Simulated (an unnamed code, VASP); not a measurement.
TeAs2: VASP beside the unnamed code

Contents of INCAR:

```
SYSTEM = TeAs2
  ALGO = Normal
  EDIFF = 1E-7
  ENCUT = 520
  GGA = PS
  ISIF = 2
  ISMEAR = 0
  LASPH = .TRUE.
  LCHARG = .TRUE.
  LELF = .TRUE.
  LREAL = .FALSE.
  LVHAR = .TRUE.
  LWAVE = .FALSE.
  NBANDS = 25
  NELM = 80
  PREC = Accurate
  SIGMA = 0.1
```

Contents of KPOINTS:

```
k-points
0
G
  6 6 6
  0 0 0
```

File POSCAR:

```
TeAs2
1.0
   -3.5384250182      3.6113235512      2.9204786852
    3.6029591789     -3.6337322061      3.0256330610
    3.4839869243      3.5792941122     -2.9475811904
Te As
2 4
Direct
    0.7534941941      0.2489875637      0.5005901135
   -0.0037434029      0.0087942455      0.0005062483
    0.3766980008      0.6212238959      0.2529450446
    0.3567793491      0.1190369637      0.7438269195
    0.3730038209      0.6273384098      0.7633821795
    0.8700221555      0.6288698902      0.2490186865
```

Input for the unnamed code:

```yaml
crystal:
  lattice:
    - [-3.5384250182, 3.6113235512, 2.9204786852]
    - [3.6029591789, -3.6337322061, 3.025633061]
    - [3.4839869243, 3.5792941122, -2.9475811904]
  atoms:
    - { symbol: Te, position: [0.7534941941, 0.2489875637, 0.5005901135] }
    - { symbol: Te, position: [-0.0037434029, 0.0087942455, 0.0005062483] }
    - { symbol: As, position: [0.3766980008, 0.6212238959, 0.2529450446] }
    - { symbol: As, position: [0.3567793491, 0.1190369637, 0.7438269195] }
    - { symbol: As, position: [0.3730038209, 0.6273384098, 0.7633821795] }
    - { symbol: As, position: [0.8700221555, 0.6288698902, 0.2490186865] }
basis:
  ecutwfc: 420
kpoints:
  mp_grid: { grid: [6, 6, 6] }
hamiltonian:
  xc: pbesol
scf:
  occupations: { method: gaussian, width: 0.1 }
output:
  forces: true
  stress: true
  eigenvalues: true
```

Change from the starting cell: all atoms moved at random (sigma 0.04 Å), cell strained at random (1 %).

Alike in both runs: task single point; functional PBEsol; k mesh 6 × 6 × 6; occupations gaussian, width 0.1 eV; no spin polarisation.

|  | VASP | unnamed code |
| --- | --- | --- |
| version | VASP 6.6.1 | unnamed code |
| potentials or method | VASP PAW PBE potentials, release 64 (Te, As), cutoff 520 eV | scalar-relativistic, plane waves, PAW |
| valence electrons in the cell | 32 | 92 |

```csv
,VASP,unnamed code,unnamed code less VASP
gap on the k mesh at the Fermi level (eV),none,none,-
pressure (GPa),-4.7,-4.8,-0.09
"traceless stress, the component that is largest in VASP (GPa)",-1.30,-1.35,-0.044
rms of the force components (eV/Å),0.154,0.155,+0.0008
```

VASP's potentials were made for PBE, not for PBEsol. Atom by atom the forces differ by 0.003 eV/Å (rms over components). A gap of «none» marks a metal or a gap that the smearing closes. With one functional, cell and mesh, what is left measures potentials, basis and numerics. VASP's potentials hold 32 valence electrons a cell and the unnamed code's 92, so a difference there can come from the potentials and not from the codes.

Neither program's run includes spin-orbit coupling.

How long it took:

|  | VASP | unnamed code |
| --- | --- | --- |
| wall time | not given | 84 s |
| run on | 1 core | 1 thread |
| processor | Intel Xeon 6975P-C (Granite Rapids) | virtual AMD Turin (Zen 5) |
| launch command | `mpirun -np 1 vasp_std > vasp.out` | `dft run input.yaml --threads 1 --pin off --max-ram 2560MiB --backend cpu --events-out ev --progress --plain --runs-dir out` |

Each run was timed once on a shared host, so it is rough. A time includes anything else that the run computed. The unnamed code was a development build.
